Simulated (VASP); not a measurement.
# Sc12F (a cell with a defect) in VASP: single point with PBE

Aim: the single point of Sc12F (a cell with a defect) with PBE.

All numbers are computed with VASP 6.6.1; they aren't measurements. Logs are shortened: lines on timing, memory, paths and dates and some standing lists are left out, and cuts for length are marked.

## (1) The cell of the first run

The cell holds a defect, 13 atoms: a = 6.620 Å, b = 9.930 Å, c = 5.276 Å, α = 90.00°, β = 90.00°, γ = 120.00°.

## (2) Single point, PBE

Input file INCAR:

```
SYSTEM = Sc12F
  ALGO = Normal
  EDIFF = 1E-7
  ENCUT = 520
  GGA = PE
  ISIF = 2
  ISMEAR = -1
  LASPH = .TRUE.
  LCHARG = .FALSE.
  LREAL = .FALSE.
  LWAVE = .FALSE.
  NBANDS = 82
  NELM = 100
  PREC = Accurate
  SIGMA = 0.1
```

Input file KPOINTS:

```
k-points
0
G
  4 3 4
  0 0 0
```

Input file POSCAR:

```
Sc12F
1.0
    6.6200000000      0.0000000000      0.0000000000
   -4.9650000000      8.5996320000      0.0000000000
    0.0000000000      0.0000000000      5.2761400000
Sc F
12 1
Direct
    0.0008844947      0.0008382488      0.0016344863
    0.1654942493      0.2209361827      0.5002092697
    0.0032794079      0.3322246379      0.0051520901
    0.1721811416      0.5575477955      0.4940736783
    0.0024378729      0.6702994948      0.0048645946
    0.1684038928      0.8909750191      0.4997399084
    0.4988152823     -0.0014054276     -0.0005008044
    0.6648046890      0.2192726127      0.4944860217
    0.4950943614      0.3319810742      0.0052223626
    0.6639544744      0.5573555401      0.4941490699
    0.5017345050      0.6686165803     -0.0008986622
    0.6663254209      0.8887030036      0.4975934855
    0.8336981078      0.4449031380      0.7495102996
```

Potentials or basis: VASP PAW PBE potentials, release 64 (Sc_sv, F).

Started as:

```console
$ cat potpaw_PBE.64/Sc_sv/POTCAR potpaw_PBE.64/F/POTCAR > POTCAR
$ mpirun -np 1 vasp_std > vasp.out
```

OUTCAR:

```text
SYSTEM = Sc12F
   EDIFF = 1E-7
   ENCUT = 520
   GGA = PE
   ISIF = 2
   ISMEAR = -1
   LASPH = .TRUE.
   LREAL = .FALSE.
   NELM = 100
   PREC = Accurate

 ion  position               nearest neighbor table
   1  0.001  0.001  0.002-   2 3.24  12 3.24   6 3.25   2 3.25   6 3.26  12 3.28   9 3.28   3 3.28
                             5 3.29  11 3.30   7 3.31   7 3.31
   2  0.165  0.221  0.500-   3 3.22   9 3.22   1 3.24   1 3.25   3 3.26   9 3.27   6 3.29  12 3.30
                             8 3.31   8 3.31  10 3.32   4 3.32
   3  0.003  0.332  0.005-  13 2.36   2 3.22   4 3.23   8 3.23   9 3.26   2 3.26   1 3.28   8 3.32
                            11 3.32   4 3.32   7 3.33   5 3.36   9 3.36
   4  0.172  0.558  0.494-  13 2.36  11 3.22   3 3.23   5 3.23  10 3.26  11 3.27  12 3.28   3 3.32
                             2 3.32   5 3.32   6 3.32   8 3.36  10 3.36
   5  0.002  0.670  0.005-  13 2.36   6 3.23  10 3.23   4 3.23   6 3.27   7 3.27   1 3.29  11 3.31
                            11 3.31  10 3.32   4 3.32   9 3.36   3 3.36
   6  0.168  0.891  0.500-   5 3.23   1 3.25   7 3.25   7 3.25   1 3.26   5 3.27   8 3.27   2 3.29
                            12 3.31  12 3.31   4 3.32  10 3.33
   7  0.499  0.999  0.999-   8 3.23  12 3.25   6 3.25   6 3.25  12 3.26   8 3.27   5 3.27  11 3.29
                             1 3.31   1 3.31   9 3.32   3 3.33
   8  0.665  0.219  0.494-  13 2.36   7 3.23   3 3.23   9 3.23   7 3.27   6 3.27  12 3.29   2 3.31
                             2 3.31   3 3.32   9 3.32   4 3.36  10 3.36
   9  0.495  0.332  0.005-  13 2.36   2 3.22  10 3.23   8 3.23   3 3.26   2 3.27   1 3.28  10 3.32
                            11 3.32   8 3.32   7 3.32   5 3.36   3 3.36
  10  0.664  0.557  0.494-  13 2.36  11 3.22   9 3.23   5 3.23   4 3.26  11 3.26  12 3.28   2 3.32
                             5 3.32   9 3.32   6 3.33   8 3.36   4 3.36
  11  0.502  0.669  0.999-  10 3.22   4 3.22  12 3.24  12 3.25  10 3.26   4 3.27   7 3.29   1 3.30
                             5 3.31   5 3.31   3 3.32   9 3.32
  12  0.666  0.889  0.498-  11 3.24   1 3.24   7 3.25  11 3.25   7 3.26   1 3.28   4 3.28  10 3.28
                             8 3.29   2 3.30   6 3.31   6 3.31
  13  0.834  0.445  0.750-   5 2.36   8 2.36  10 2.36   4 2.36   3 2.36   9 2.36

  LATTYP: Found a simple monoclinic cell.
 ALAT       =     6.6200000000
 B/A-ratio  =     0.7970000000
 C/A-ratio  =     1.3228756170
 COS(beta)  =    -0.1889822420

  Lattice vectors:

 A1 = (   6.6200000000,   0.0000000000,   0.0000000000)
 A2 = (   0.0000000000,   0.0000000000,   5.2761400000)
 A3 = (  -1.6550000000,  -8.5996320000,   0.0000000000)

Analysis of symmetry for initial positions (statically):
=====================================================================
 Subroutine PRICEL returns:
 Original cell was already a primitive cell.

 Routine SETGRP: Setting up the symmetry group for a
 simple monoclinic supercell.

 Subroutine GETGRP returns: Found  1 space group operations
 (whereof  1 operations were pure point group operations)
 out of a pool of  4 trial point group operations.

The static configuration has the point symmetry C_1 .

Analysis of symmetry for dynamics (positions and initial velocities):
=====================================================================
 Subroutine PRICEL returns:
 Original cell was already a primitive cell.

 Routine SETGRP: Setting up the symmetry group for a
 simple monoclinic supercell.

 Subroutine GETGRP returns: Found  1 space group operations
 (whereof  1 operations were pure point group operations)
 out of a pool of  4 trial point group operations.

The dynamic configuration has the point symmetry C_1 .

 Subroutine INISYM returns: Found  1 space group operations
 (whereof  1 operations are pure point group operations),
 and found     1 'primitive' translations

----------------------------------------------------------------------------------------

                                     Primitive cell

  volume of cell :     300.3683

  direct lattice vectors                    reciprocal lattice vectors
     6.620000000  0.000000000  0.000000000     0.151057402  0.087213034  0.000000000
    -4.965000000  8.599632000  0.000000000     0.000000000  0.116284046  0.000000000
     0.000000000  0.000000000  5.276140000     0.000000000  0.000000000  0.189532499

  length of vectors
     6.620000000  9.929999775  5.276140000     0.174426065  0.116284046  0.189532499

  position of ions in fractional coordinates (direct lattice)
     0.000884495  0.000838249  0.001634486
     0.165494249  0.220936183  0.500209270
     0.003279408  0.332224638  0.005152090
     0.172181142  0.557547795  0.494073678
     0.002437873  0.670299495  0.004864595
     0.168403893  0.890975019  0.499739908
     0.498815282  0.998594572  0.999499196
     0.664804689  0.219272613  0.494486022
     0.495094361  0.331981074  0.005222363
     0.663954474  0.557355540  0.494149070
     0.501734505  0.668616580  0.999101338
     0.666325421  0.888703004  0.497593485
     0.833698108  0.444903138  0.749510300

  ion indices of the primitive-cell ions
   primitive index   ion index
                 1           1
                 2           2
                 3           3
                 4           4
                 5           5
                 6           6
                 7           7
                 8           8
                 9           9
                10          10
                11          11
                12          12
                13          13

----------------------------------------------------------------------------------------

 KPOINTS: k-points

Automatic generation of k-mesh.
 Grid dimensions read from file:
 generate k-points for:    4    3    4

 Generating k-lattice:

  Cartesian coordinates                     Fractional coordinates (reciprocal lattice)
     0.037764350  0.021803259  0.000000000     0.250000000  0.000000000  0.000000000
     0.000000000  0.038761349  0.000000000     0.000000000  0.333333333  0.000000000
     0.000000000  0.000000000  0.047383125     0.000000000  0.000000000  0.250000000

  Length of vectors
     0.043606516  0.038761349  0.047383125

  Shift w.r.t. Gamma in fractional coordinates (k-lattice)
     0.000000000  0.000000000  0.000000000

 Subroutine IBZKPT returns following result:
 ===========================================

 Found     26 irreducible k-points:

 Following reciprocal coordinates:
            Coordinates               Weight
  0.000000  0.000000  0.000000      1.000000
  0.250000  0.000000  0.000000      2.000000
  0.500000  0.000000  0.000000      1.000000
  0.000000  0.333333  0.000000      2.000000
  0.250000  0.333333  0.000000      2.000000
  0.500000  0.333333  0.000000      2.000000
[... 16 lines left out ...]
  0.000000  0.333333  0.500000      2.000000
  0.250000  0.333333  0.500000      2.000000
 [... further k-points ...]
   k-points           NKPTS =     26   k-points in BZ     NKDIM =     26   number of bands    NBANDS=     82
   number of dos      NEDOS =    301   number of ions     NIONS =     13
   total plane-waves  NPLWV = 160000
   dimension x,y,z NGX =    50 NGY =   80 NGZ =   40
   dimension x,y,z NGXF=   100 NGYF=  160 NGZF=   80
   ions per type =              12   1
   NGX,Y,Z   is equivalent  to a cutoff of  12.56, 13.39, 12.60 a.u.
   NGXF,Y,Z  is equivalent  to a cutoff of  25.11, 26.79, 25.21 a.u.
 SYSTEM =  Sc12F
   PREC   = accura    normal or accurate (medium, high low for compatibility)
   ISTART =      0    job   : 0-new  1-cont  2-samecut
   ICHARG =      2    charge: 1-file 2-atom 10-const
   ISPIN  =      1    spin polarized calculation?
   LNONCOLLINEAR =      F non collinear calculations
   LSORBIT =      F    spin-orbit coupling
   LASPH  =      T    aspherical Exc in radial PAW
   ENCUT  =  520.0 eV  38.22 Ry    6.18 a.u.  12.31 18.46  9.81*2*pi/ulx,y,z
   NELM   =    100;   NELMIN=  2; NELMDL= -5     # of ELM steps
   EDIFF  = 0.1E-06   stopping-criterion for ELM
   LREAL  =      F    real-space projection
   EDIFFG = 0.1E-05   stopping-criterion for IOM
   NSW    =      0    number of steps for IOM
   IBRION =     -1    ionic relax: 0-MD 1-quasi-New 2-CG
   NFREE  =      0    steps in history (QN), initial steepest desc. (CG)
   ISIF   =      2    stress and relaxation
   ISYM   =      2    0-nonsym 1-usesym 2-fastsym
   POTIM  = 0.5000    time-step for ionic-motion
   TEBEG  =    0.0;   TEEND  =   0.0 temperature during run
   PSTRESS=    0.0 pullay stress
   NELECT =     139.0000    total number of electrons
   NUPDOWN=      -1.0000    fix difference up-down
   EMIN   =  10.00;   EMAX   =-10.00  energy-range for DOS
   EFERMI =   0.00;   METHOD = LEGACY
   ISMEAR =    -1;   SIGMA  =   0.10  broadening in eV -4-tet -1-fermi 0-gaus
   EFERMI_NEDOS =   21; number of points for ismear=-14 and -15
   IALGO  =     38    algorithm
   IMIX   =      4    mixing-type and parameters
     AMIX     =   0.40;   BMIX     =  1.00
     AMIX_MAG =   1.60;   BMIX_MAG =  1.00
  volume/ion in A,a.u.               =      23.11       155.92
  Fermi-wavevector in a.u.,A,eV,Ry     =   1.266276  2.392915 21.816328  1.603455
  Thomas-Fermi vector in A             =   2.399485
   LORBIT       =      0    0 simple, 1 ext, 2 COOP (PROOUT), +10 PAW based schemes
   GGA     = PE    functional components
   LHFCALC =     F    Hartree Fock is set to
   AEXX    =    0.0000 exact exchange contribution
   IVDW    =     0    specifies the selected vdW correction
   LEPSILON=     F    determine dielectric tensor
   LRPA    =     F    only Hartree local field effects (RPA)
 non-spin polarized calculation
  energy-cutoff  :      520.00
  volume of cell :      300.37
 maximum number of plane-waves:      8108
 NGX is ok and might be reduce to    50

 number of electron     139.0000000 magnetization

 Free energy of the ion-electron system (eV)
  ---------------------------------------------------
  ext. energy  EPLUGINS =         0.00000000
  ---------------------------------------------------
  free energy    TOTEN  =       -81.84913684 eV

  energy without entropy =      -81.14725474  energy(sigma->0) =      -81.49819579

 E-fermi :   3.8233     XC(G=0):  -9.9474

 val. band max:        3.8202073078   @ k =   0.2500   0.3333   0.5000
 cond. band min:       3.8269878477   @ k =   0.2500   0.0000   0.5000
 fundamental gap:      0.0067805400
 Fermi energy:         3.8233468884

 k-point     1 :       0.0000    0.0000    0.0000
  band No.  band energies     occupation
      1     -45.7116      2.00000
      2     -45.6847      2.00000
      3     -45.6785      2.00000
      4     -45.6663      2.00000
      5     -45.6634      2.00000
      6     -45.6589      2.00000
[... 73 lines left out ...]
     80       5.2520      0.00000
     81       5.2777      0.00000

 k-point     2 :       0.2500    0.0000    0.0000
  band No.  band energies     occupation
      1     -45.7075      2.00000
      2     -45.6843      2.00000
      3     -45.6826      2.00000
      4     -45.6677      2.00000
      5     -45.6612      2.00000
      6     -45.6598      2.00000
[... 73 lines left out ...]
     80       5.2152      0.00000
     81       5.2568      0.00000
[... 1762 lines left out ...]
     80       4.9098      0.00004
     81       5.0055      0.00001

 k-point    24 :       0.2500    0.3333    0.5000
  band No.  band energies     occupation
      1     -45.6883      2.00000
      2     -45.6843      2.00000
      3     -45.6747      2.00000
      4     -45.6737      2.00000
      5     -45.6694      2.00000
      6     -45.6688      2.00000
[... 73 lines left out ...]
     80       4.8220      0.00009
     81       4.8742      0.00005

 [... further k-points ...]

 [bands above 81 left out]

------------------------ aborting loop because EDIFF is reached ----------------------------------------

  FORCE on cell =-STRESS in cart. coord.  units (eV):
  Direction    XX          YY          ZZ          XY          YZ          ZX
  --------------------------------------------------------------------------------------
  -------------------------------------------------------------------------------------
  Total        0.9081365      0.8708456     -2.1706286     -0.0205484      0.1004157     -0.0026937
  in kB        4.8440380      4.6451269    -11.5782236     -0.1096059      0.5356217     -0.0143683
  external PRESSURE =      -0.6963529 kB  Pullay stress =       0.0000000 kB

 VOLUME and BASIS-vectors are now :
 -----------------------------------------------------------------------------
  energy-cutoff  :      520.00
  volume of cell :      300.37
      direct lattice vectors                 reciprocal lattice vectors
     6.620000000  0.000000000  0.000000000     0.151057402  0.087213034  0.000000000
    -4.965000000  8.599632000  0.000000000     0.000000000  0.116284046  0.000000000
     0.000000000  0.000000000  5.276140000     0.000000000  0.000000000  0.189532499

 POSITION                                       TOTAL-FORCE (eV/Angst)
 -----------------------------------------------------------------------------------
      0.00169      0.00721      0.00862        -0.000149      0.000049      0.000870
     -0.00138      1.89997      2.63917         0.000118      0.000123      0.000629
     -1.62779      2.85701      0.02718         0.011263     -0.005323      0.005541
     -1.62839      4.79471      2.60680         0.008084      0.004957     -0.005849
     -3.31190      5.76433      0.02567         0.000690      0.014000      0.008261
     -3.30886      7.66206      2.63670        -0.000447     -0.000849      0.001310
     -1.65586      8.58755      5.27350         0.000942      0.002070     -0.001055
      3.31232      1.88566      2.60898        -0.000293     -0.013655     -0.009340
      1.62924      2.85492      0.02755        -0.010342     -0.003403      0.005540
      1.62811      4.79305      2.60720        -0.010127      0.004671     -0.006238
      0.00180      5.74986      5.27140        -0.000081      0.000475     -0.001484
     -0.00134      7.64252      2.62537        -0.000162      0.000324     -0.000147
      3.31014      3.82600      3.95452         0.000504     -0.003439      0.001961
 -----------------------------------------------------------------------------------
    total drift:                                0.000991     -0.001284     -0.000249

  FREE ENERGIE OF THE ION-ELECTRON SYSTEM (eV)
  ---------------------------------------------------
  free  energy   TOTEN  =       -81.8491368414 eV

  energy  without entropy=      -81.1472547404  energy(sigma->0) =      -81.49819579
```

It took 22 min on 1 thread of Intel Xeon (Emerald Rapids), shared host; peak memory 0.66 GiB.

Results:

```
Free energy            : -81.8491 eV
Pressure               : -0.1 GPa
Largest force          : 0.017 eV/Å
Band gap on the k mesh : zero (an odd number of electrons rules out a gap without spin polarisation)
```

Forces in eV/Å, atoms in the order of the input:
```
Sc   0.000  0.000  0.001
Sc   0.000  0.000  0.001
Sc   0.011 -0.005  0.006
Sc   0.008  0.005 -0.006
Sc   0.001  0.014  0.008
Sc   0.000 -0.001  0.001
Sc   0.001  0.002 -0.001
Sc   0.000 -0.014 -0.009
Sc  -0.010 -0.003  0.006
Sc  -0.010  0.005 -0.006
Sc   0.000  0.000 -0.001
Sc   0.000  0.000  0.000
F    0.001 -0.003  0.002
```
